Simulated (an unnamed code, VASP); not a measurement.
RbBr3 in VASP and in the unnamed code

INCAR

```
ALGO     = Normal         # electronic algorithm
EDIFF    = 1E-7           # SCF threshold, eV
ENCUT    = 520            # plane-wave cutoff, eV
GGA      = PE             # functional
ISIF     = 2              # what is computed and relaxed
ISMEAR   = -1             # smearing method
LASPH    = T              # aspherical terms in the spheres
LCHARG   = F              # write CHGCAR
LREAL    = F              # projectors in reciprocal space
LWAVE    = F              # write WAVECAR
NBANDS   = 23             # bands
NELM     = 80             # most SCF steps
PREC     = Accurate       # precision mode
SIGMA    = 0.05           # smearing width, eV
```

Contents of KPOINTS:

```
k-points
0
Gamma
  8 8 8
```

File POSCAR:

```
RbBr3
1.0
   -2.2585671000      2.2585671000      6.4370042300
    2.2585671000     -2.2585671000      6.4370042300
    2.2585671000      2.2585671000     -6.4370042300
Rb Br
1 3
Direct
   -0.0003300000     -0.0126120000     -0.0081140000
    0.5032280000      0.5091500000      0.0140500000
    0.2586110000      0.7421660000      0.5009350000
    0.7467820000      0.2512390000      0.4994080000
```

The input input.yaml:

```yaml
crystal:
  lattice:
    - [-2.2585671, 2.2585671, 6.43700423]
    - [2.2585671, -2.2585671, 6.43700423]
    - [2.2585671, 2.2585671, -6.43700423]
  atoms:
    - { symbol: Rb, position: [-0.00033, -0.012612, -0.008114] }
    - { symbol: Br, position: [0.503228, 0.50915, 0.01405] }
    - { symbol: Br, position: [0.258611, 0.742166, 0.500935] }
    - { symbol: Br, position: [0.746782, 0.251239, 0.499408] }
hamiltonian:
  xc: pbe
  pseudopotentials: { kind: paw }
kpoints:
  mp_grid: { grid: [8, 8, 8] }
scf:
  occupations: { method: fermi_dirac, width: 0.05 }
output:
  forces: true
  stress: true
  eigenvalues: true
  write_density: true
  write_potential: true
  elf: true
  volumetric_format: npy
```

Change from the starting cell: atoms moved at random, drawn with an rms of 0.05 Å.

Alike in both runs: task single point; functional PBE; k mesh 8 × 8 × 8; occupations fermi-dirac, width 0.05 eV; no spin polarisation.

```csv
,VASP,unnamed code
version,VASP 6.6.1,unnamed code
potentials or method,"VASP PAW PBE potentials, release 64 (Rb_sv, Br)",unnamed-code PAW
plane-wave cutoff (eV),520,420
valence electrons in the cell,30,30
```

```csv
,VASP,unnamed code,unnamed code less VASP
gap on the k mesh at the Fermi level (eV),none,none,-
pressure (GPa),0.8,0.8,-0.03
"traceless stress, the component that is largest in VASP (GPa)",0.34,0.36,+0.025
rms of the force components (eV/Å),0.126,0.125,-0.0014
```

Atom by atom the forces differ by 0.001 eV/Å (rms over components). A gap of «none» marks a metal or a gap that the smearing closes.

Run times:

|  | VASP | unnamed code |
| --- | --- | --- |
| wall time | not given | 45 s |
| run on | 1 core | 2 threads |
| processor | AMD EPYC 9R45 (Zen 5) | Arm Neoverse V1 |
| launch command | `mpirun -np 1 vasp_std > vasp.out` | `dft run input.yaml --threads 2 --pin off --max-ram 5120MiB --backend cpu --events-out ev --progress --plain --runs-dir out` |

Each run was timed once on a shared host, so it is rough. A run may also have computed things that aren't shown. The unnamed code was a development build.
